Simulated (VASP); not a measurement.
# Pb (Fm-3m) in VASP: single point with PBEsol

Aim: the single point of Pb with PBEsol.

Everything below comes from runs of VASP 6.6.1. Logs are shortened: lines on timing, memory, paths and dates and some standing lists are left out, and cuts for length are marked.

**1. The cell of the first run**

Symmetry: Fm-3m, No. 225, cubic system. The conventional cell has a = 4.934 Å, b = 4.934 Å, c = 4.934 Å, α = 90.00°, β = 90.00°, γ = 90.00°. Pb (site symmetry m-3m) has 12 Pb at 3.49 Å within 4.6 Å.

**2. Single point, PBEsol**

INCAR reads:

```
  PREC = Accurate
  ENCUT = 520
  EDIFF = 1E-7
  ISMEAR = 0
  SIGMA = 0.1
  LREAL = False
  LASPH = True
  NELM = 80
  ALGO = Normal
  ISIF = 2
  LWAVE = False
  LCHARG = False
  GGA = PS
  NBANDS = 13
```

KPOINTS reads:

```
regular mesh
0
Gamma
  14 14 14
```

POSCAR reads:

```
Pb
1.0
    0.0000000000      2.4670795427      2.4670795427
    2.4670795427      0.0000000000      2.4670795427
    2.4670795427      2.4670795427      0.0000000000
Pb
1
Direct
    0.0000000000      0.0000000000      0.0000000000
```

Potentials or basis: VASP PAW PBE potentials, release 64 (Pb_d).

On the command line:

```bash
$ cat potpaw_PBE.64/Pb_d/POTCAR > POTCAR
$ mpirun -np 1 vasp_std > vasp.out
```

OUTCAR:

```text
PREC = Accurate
   ENCUT = 520
   EDIFF = 1E-7
   ISMEAR = 0
   LREAL = False
   LASPH = True
   NELM = 80
   ISIF = 2
   GGA = PS

 ion  position               nearest neighbor table
   1  0.000  0.000  0.000-

  LATTYP: Found a face centered cubic cell.
 ALAT       =     4.9341590854

  Lattice vectors:

 A1 = (   0.0000000000,   2.4670795427,   2.4670795427)
 A2 = (   2.4670795427,   0.0000000000,   2.4670795427)
 A3 = (   2.4670795427,   2.4670795427,   0.0000000000)

Analysis of symmetry for initial positions (statically):
=====================================================================
 Subroutine PRICEL returns:
 Original cell was already a primitive cell.

 Routine SETGRP: Setting up the symmetry group for a
 face centered cubic supercell.

 Subroutine GETGRP returns: Found 48 space group operations
 (whereof 48 operations were pure point group operations)
 out of a pool of 48 trial point group operations.

The static configuration has the point symmetry O_h .

Analysis of symmetry for dynamics (positions and initial velocities):
=====================================================================
 Subroutine PRICEL returns:
 Original cell was already a primitive cell.

 Routine SETGRP: Setting up the symmetry group for a
 face centered cubic supercell.

 Subroutine GETGRP returns: Found 48 space group operations
 (whereof 48 operations were pure point group operations)
 out of a pool of 48 trial point group operations.

The dynamic configuration has the point symmetry O_h .

 Subroutine INISYM returns: Found 48 space group operations
 (whereof 48 operations are pure point group operations),
 and found     1 'primitive' translations

----------------------------------------------------------------------------------------

                                     Primitive cell

  volume of cell :      30.0317

  direct lattice vectors                    reciprocal lattice vectors
     0.000000000  2.467079543  2.467079543    -0.202668780  0.202668780  0.202668780
     2.467079543  0.000000000  2.467079543     0.202668780 -0.202668780  0.202668780
     2.467079543  2.467079543  0.000000000     0.202668780  0.202668780 -0.202668780

  length of vectors
     3.488977349  3.488977349  3.488977349     0.351032623  0.351032623  0.351032623

  position of ions in fractional coordinates (direct lattice)
     0.000000000  0.000000000  0.000000000

  ion indices of the primitive-cell ions
   primitive index   ion index
                 1           1

----------------------------------------------------------------------------------------

 KPOINTS: regular mesh

Automatic generation of k-mesh.
 Grid dimensions read from file:
 generate k-points for:   14   14   14

 Generating k-lattice:

  Cartesian coordinates                     Fractional coordinates (reciprocal lattice)
    -0.014476341  0.014476341  0.014476341     0.071428571  0.000000000  0.000000000
     0.014476341 -0.014476341  0.014476341     0.000000000  0.071428571  0.000000000
     0.014476341  0.014476341 -0.014476341     0.000000000  0.000000000  0.071428571

  Length of vectors
     0.025073759  0.025073759  0.025073759

  Shift w.r.t. Gamma in fractional coordinates (k-lattice)
     0.000000000  0.000000000  0.000000000

 Subroutine IBZKPT returns following result:
 ===========================================

 Found    104 irreducible k-points:

 Following reciprocal coordinates:
            Coordinates               Weight
  0.000000  0.000000  0.000000      1.000000
  0.071429  0.000000  0.000000      8.000000
  0.142857  0.000000  0.000000      8.000000
  0.214286  0.000000  0.000000      8.000000
  0.285714  0.000000  0.000000      8.000000
  0.357143  0.000000  0.000000      8.000000
[... 16 lines left out ...]
  0.214286  0.142857  0.000000     24.000000
  0.285714  0.142857  0.000000     24.000000
 [... further k-points ...]
   k-points           NKPTS =    104   k-points in BZ     NKDIM =    104   number of bands    NBANDS=     13
   number of dos      NEDOS =    301   number of ions     NIONS =      1
   total plane-waves  NPLWV =  21952
   dimension x,y,z NGX =    28 NGY =   28 NGZ =   28
   dimension x,y,z NGXF=    56 NGYF=   56 NGZF=   56
   ions per type =               1
   NGX,Y,Z   is equivalent  to a cutoff of  13.34, 13.34, 13.34 a.u.
   NGXF,Y,Z  is equivalent  to a cutoff of  26.68, 26.68, 26.68 a.u.
 SYSTEM =  unknown system
   PREC   = accura    normal or accurate (medium, high low for compatibility)
   ISTART =      0    job   : 0-new  1-cont  2-samecut
   ICHARG =      2    charge: 1-file 2-atom 10-const
   ISPIN  =      1    spin polarized calculation?
   LNONCOLLINEAR =      F non collinear calculations
   LSORBIT =      F    spin-orbit coupling
   LASPH  =      T    aspherical Exc in radial PAW
   ENCUT  =  520.0 eV  38.22 Ry    6.18 a.u.   6.49  6.49  6.49*2*pi/ulx,y,z
   NELM   =     80;   NELMIN=  2; NELMDL= -5     # of ELM steps
   EDIFF  = 0.1E-06   stopping-criterion for ELM
   LREAL  =      F    real-space projection
   EDIFFG = 0.1E-05   stopping-criterion for IOM
   NSW    =      0    number of steps for IOM
   IBRION =     -1    ionic relax: 0-MD 1-quasi-New 2-CG
   NFREE  =      0    steps in history (QN), initial steepest desc. (CG)
   ISIF   =      2    stress and relaxation
   ISYM   =      2    0-nonsym 1-usesym 2-fastsym
   POTIM  = 0.5000    time-step for ionic-motion
   TEBEG  =    0.0;   TEEND  =   0.0 temperature during run
   PSTRESS=    0.0 pullay stress
   NELECT =      14.0000    total number of electrons
   NUPDOWN=      -1.0000    fix difference up-down
   EMIN   =  10.00;   EMAX   =-10.00  energy-range for DOS
   EFERMI =   0.00;   METHOD = LEGACY
   ISMEAR =     0;   SIGMA  =   0.10  broadening in eV -4-tet -1-fermi 0-gaus
   EFERMI_NEDOS =   21; number of points for ismear=-14 and -15
   IALGO  =     38    algorithm
   IMIX   =      4    mixing-type and parameters
     AMIX     =   0.40;   BMIX     =  1.00
     AMIX_MAG =   1.60;   BMIX_MAG =  1.00
  volume/ion in A,a.u.               =      30.03       202.66
  Fermi-wavevector in a.u.,A,eV,Ry     =   1.269378  2.398777 21.923352  1.611321
  Thomas-Fermi vector in A             =   2.402423
   LORBIT       =      0    0 simple, 1 ext, 2 COOP (PROOUT), +10 PAW based schemes
   GGA     = PS    functional components
   LHFCALC =     F    Hartree Fock is set to
   AEXX    =    0.0000 exact exchange contribution
   IVDW    =     0    specifies the selected vdW correction
   LEPSILON=     F    determine dielectric tensor
   LRPA    =     F    only Hartree local field effects (RPA)
 non-spin polarized calculation
 Gauss-broadening in eV      SIGMA  =   0.10
  energy-cutoff  :      520.00
  volume of cell :       30.03
 maximum number of plane-waves:       869
 NGX is ok and might be reduce to    28
   NGX = 13   NGY = 13   NGZ = 13

 number of electron      13.9999999 magnetization

 Free energy of the ion-electron system (eV)
  ---------------------------------------------------
  ext. energy  EPLUGINS =         0.00000000
  ---------------------------------------------------
  free energy    TOTEN  =        -4.00369521 eV

  energy without entropy =       -4.00161417  energy(sigma->0) =       -4.00265469

 E-fermi :   7.2423     XC(G=0): -10.3875

 val. band max:        7.2395459033   @ k =  -0.2857   0.2857   0.0714
 cond. band min:       7.2574999798   @ k =   0.3571   0.2143   0.0000
 fundamental gap:      0.0179540764
 Fermi energy:         7.2423386921

 k-point     1 :       0.0000    0.0000    0.0000
  band No.  band energies     occupation
      1      -9.7849      2.00000
      2      -9.7849      2.00000
      3      -9.7849      2.00000
      4      -9.6387      2.00000
      5      -9.6387      2.00000
      6      -4.6253      2.00000
      7      14.6968      0.00000
      8      14.6968      0.00000
      9      14.6968      0.00000
     10      16.9783      0.00000
     11      18.6478      0.00000
     12      19.7592      0.00000
     13      19.7592      0.00000

 k-point     2 :       0.0714    0.0000    0.0000
  band No.  band energies     occupation
      1      -9.7850      2.00000
      2      -9.7771      2.00000
      3      -9.7771      2.00000
      4      -9.6391      2.00000
      5      -9.6391      2.00000
      6      -4.5260      2.00000
      7      13.4888      0.00000
      8      14.5715      0.00000
      9      14.5715      0.00000
     10      16.7565      0.00000
     11      19.1706      0.00000
     12      19.9819      0.00000
     13      19.9819      0.00000

 k-point     3 :       0.1429    0.0000    0.0000
  band No.  band energies     occupation
      1      -9.7866      2.00000
      2      -9.7595      2.00000
      3      -9.7595      2.00000
      4      -9.6365      2.00000
      5      -9.6365      2.00000
      6      -4.2277      2.00000
      7      11.2979      0.00000
      8      14.2530      0.00000
      9      14.2530      0.00000
     10      16.4854      0.00000
     11      19.9397      0.00000
     12      20.4191      0.00000
     13      20.4971      0.00000
[... 305 lines left out ...]
 k-point    23 :       0.2143    0.1429    0.0000
  band No.  band energies     occupation
      1      -9.8272      2.00000
      2      -9.7111      2.00000
      3      -9.7035      2.00000
      4      -9.6793      2.00000
      5      -9.5982      2.00000
      6      -3.7319      2.00000
      7      10.5245      0.00000
      8      12.3929      0.00000
      9      12.7188      0.00000
     10      15.8551      0.00000
     11      16.8582      0.00000
     12      21.4854      0.00000
     13      22.3399      0.00000

 k-point    24 :       0.2857    0.1429    0.0000
  band No.  band energies     occupation
      1      -9.8280      2.00000
      2      -9.7247      2.00000
      3      -9.6953      2.00000
      4      -9.6522      2.00000
      5      -9.5668      2.00000
      6      -3.1753      2.00000
      7       8.4669      0.00000
      8      11.9711      0.00000
      9      12.2317      0.00000
     10      15.6583      0.00000
     11      17.2799      0.00000
     12      21.0601      0.00000
     13      21.6619      0.00000

 [... further k-points ...]

------------------------ aborting loop because EDIFF is reached ----------------------------------------

  FORCE on cell =-STRESS in cart. coord.  units (eV):
  Direction    XX          YY          ZZ          XY          YZ          ZX
  --------------------------------------------------------------------------------------
  -------------------------------------------------------------------------------------
  Total       -0.0111627     -0.0111627     -0.0111627      0.0000000     -0.0000000      0.0000000
  in kB       -0.5955243     -0.5955243     -0.5955243      0.0000000     -0.0000000      0.0000000
  external PRESSURE =      -0.5955243 kB  Pullay stress =       0.0000000 kB

 VOLUME and BASIS-vectors are now :
 -----------------------------------------------------------------------------
  energy-cutoff  :      520.00
  volume of cell :       30.03
      direct lattice vectors                 reciprocal lattice vectors
     0.000000000  2.467079543  2.467079543    -0.202668780  0.202668780  0.202668780
     2.467079543  0.000000000  2.467079543     0.202668780 -0.202668780  0.202668780
     2.467079543  2.467079543  0.000000000     0.202668780  0.202668780 -0.202668780

 POSITION                                       TOTAL-FORCE (eV/Angst)
 -----------------------------------------------------------------------------------
      0.00000      0.00000      0.00000         0.000000     -0.000000      0.000000
 -----------------------------------------------------------------------------------
    total drift:                               -0.000000     -0.000000     -0.000000

  FREE ENERGIE OF THE ION-ELECTRON SYSTEM (eV)
  ---------------------------------------------------
  free  energy   TOTEN  =        -4.0036952091 eV

  energy  without entropy=       -4.0016141726  energy(sigma->0) =       -4.00265469
```

Run time: 50 s. Hardware: 1 thread of Intel Xeon 8259CL, shared host; peak memory 0.18 GiB.

Results:

```
Free energy            : -4.0037 eV
Pressure               : -0.1 GPa
Band gap on the k mesh : zero (bands 7 and 8 overlap by 9.08 eV)
```

Caveat: the PAW data sets were made with another functional, which shifts forces and pressure a little; spin-orbit coupling is left out, which moves the levels of the heavy elements.
